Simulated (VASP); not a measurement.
A run of VASP 6.6.1 is set up as follows.

The input INCAR:

```
SYSTEM = WS2
PREC = Accurate
ENCUT = 520
EDIFF = 1E-6
ISMEAR = 0
SIGMA = 0.05
LREAL = .False.
LASPH = .True.
NELM = 60
ALGO = Normal
ISIF = 2
LWAVE = .False.
LCHARG = .False.
GGA = PS
IVDW = 12
NBANDS = 20
```

Contents of KPOINTS:

```
Automatic mesh
0
Gamma
  12 12 12
  0 0 0
```

POSCAR

```
WS2
1.0
    1.4682018289      0.8476667211      6.5963525115
   -1.4682018289      0.8476667211      6.5963525115
    0.0000000000     -1.6953334423      6.5963525115
W S
1 2
Direct
    0.9993606434      0.9993606434      0.9993606434
    0.7554860797      0.7554860797      0.7554860797
    0.5764532769      0.5764532769      0.5764532769
```

Potentials or basis: VASP PAW PBE potentials, release 64 (W_sv, S).

Command:

```sh
$ cat potpaw_PBE.64/W_sv/POTCAR potpaw_PBE.64/S/POTCAR > POTCAR
$ mpirun -np 1 vasp_std > vasp.out
```

Task: Predict the band gap on the k mesh.

Result: 0.78 eV (least direct gap 1.33 eV).

Task: Predict the largest force.

Result: 2.196 eV/Å.

Stress tensor (GPa, compression positive):
```
 12.88   0.00   0.00
  0.00  12.88   0.00
  0.00   0.00 -28.86
```

Caveat: the stress differs along the axes, from -29 to 13 GPa; the PAW data sets were made with another functional, which shifts forces and pressure a little; spin-orbit coupling is left out, which moves the levels of the heavy elements. A k mesh can miss the band edges.

Cost: the PBEsol+D3(BJ) single point behind this (3 atoms in its input) needed 8.3 min of wall time on one MPI rank of AMD EPYC 9R45 (Zen 5). The host was shared with other jobs, which can slow a run.
